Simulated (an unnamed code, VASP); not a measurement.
## One calculation of C, two programs

```xyz
2
Lattice="0.0000 2.1270 3.3480 1.2280 0.0000 3.3480 1.2280 2.1270 0.0000" Properties=species:S:1:pos:R:3 pbc="T T T"
C     1.0159    0.4969    2.7480
C     1.2280    3.5450    3.3480
```

Alike in both runs: task single point; functional r2SCAN; k mesh 14 × 14 × 14; occupations gaussian, width 0.05 eV; no spin polarisation.

|  | VASP | unnamed code |
| --- | --- | --- |
| version | VASP 6.6.1 | unnamed code |
| potentials or method | VASP PAW PBE potentials, release 64 (C) | scalar-relativistic, plane waves, PAW |
| plane-wave cutoff (eV) | 520 | 500 |
| valence electrons in the cell | 8 | 8 |

VASP gave:

```
gap on the k mesh at the Fermi level (eV)                     : none
pressure (GPa)                                                : 0.0
traceless stress, the component that is largest in VASP (GPa) : -38.57
rms of the force components (eV/Å)                            : 4.407
```

Which values does the unnamed code return?

gap on the k mesh at the Fermi level (eV): none; pressure (GPa): -0.6; traceless stress, the component that is largest in VASP (GPa): -38.24; rms of the force components (eV/Å): 4.422.

VASP's potentials were made for PBE, not for r2SCAN. Atom by atom the forces differ by 0.045 eV/Å (rms over components). A gap of «none» marks a metal or a gap that the smearing closes.

Time and hardware:

|  | VASP | unnamed code |
| --- | --- | --- |
| wall time | not given | 74 s |
| run on | 1 core | 1 thread |
| processor | Intel Xeon 6975P-C (Granite Rapids) | Intel Xeon at 2.5 GHz (Skylake/Cascade Lake) |
| launch command | `mpirun -np 1 vasp_std > vasp.out` | `dft run input.yaml --threads 1 --pin off --max-ram 2560MiB --backend cpu --events-out ev --progress --plain --runs-dir out` |

Each time is that of a single run on a shared host, so it is rough. A run may also have computed things that aren't shown. The unnamed code was a development build. These times show the scale of the cost.
